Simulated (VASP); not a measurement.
HfO2, 6 atoms in the cell. It takes space group Amm2 (No. 38, orthorhombic). Conventional cell: a = 3.220 Å, b = 6.842 Å, c = 6.842 Å, α = 90.00°, β = 90.00°, γ = 90.00°. Within 2.6 Å of Hf (site symmetry mm2) lie 6 O at 2.00 to 2.19 Å. Within 2.8 Å of Hf (site symmetry mm2) lie 6 O at 2.09 Å. O (site symmetry mm2) has 3 Hf at 2.00 to 2.09 Å and 1 O at 2.67 Å within 2.7 Å. Within 2.8 Å of O (site symmetry m) lie 3 Hf at 2.09 Å and 1 O at 2.67 Å. O (site symmetry mm2) has 3 Hf at 2.09 to 2.19 Å and 1 O at 2.67 Å within 2.8 Å.  This cell differs from its parent crystal: atom 1 (Hf) moved +0.150 Å along Cartesian [1 -1 0].

```yaml
Program: VASP 6.6.1
Task: single point
Functional: r2SCAN
Potentials_or_basis: VASP PAW PBE potentials, release 64 (Hf_pv, O)
Cutoff: 660 eV
k_mesh: 6 × 6 × 8
Occupations: gaussian, width 0.05 eV
Spin: no spin polarisation
Dipole_correction: no
Further_INCAR_settings: ALGO = Normal; EDIFF = 1e-06; NBANDS = 31
```

Potentials or basis: VASP PAW PBE potentials, release 64 (Hf_pv, O).

Run with:

```console
$ cat potpaw_PBE.64/Hf_pv/POTCAR potpaw_PBE.64/O/POTCAR > POTCAR
$ cp INCAR.step1 INCAR
$ mpirun -np 1 vasp_std > vasp.out
$ cp INCAR.step2 INCAR
$ mpirun -np 1 vasp_std > vasp.out
```

Hardware: 1 thread of Oxide Virtual Turin-like Processor, on a shared host.

Task: Estimate the wall time of this run.

Result: Run time: 17 min on 1 thread of Oxide Virtual Turin-like Processor, with other jobs on the host, peak memory 0.29 GiB. Counts: k points 65.
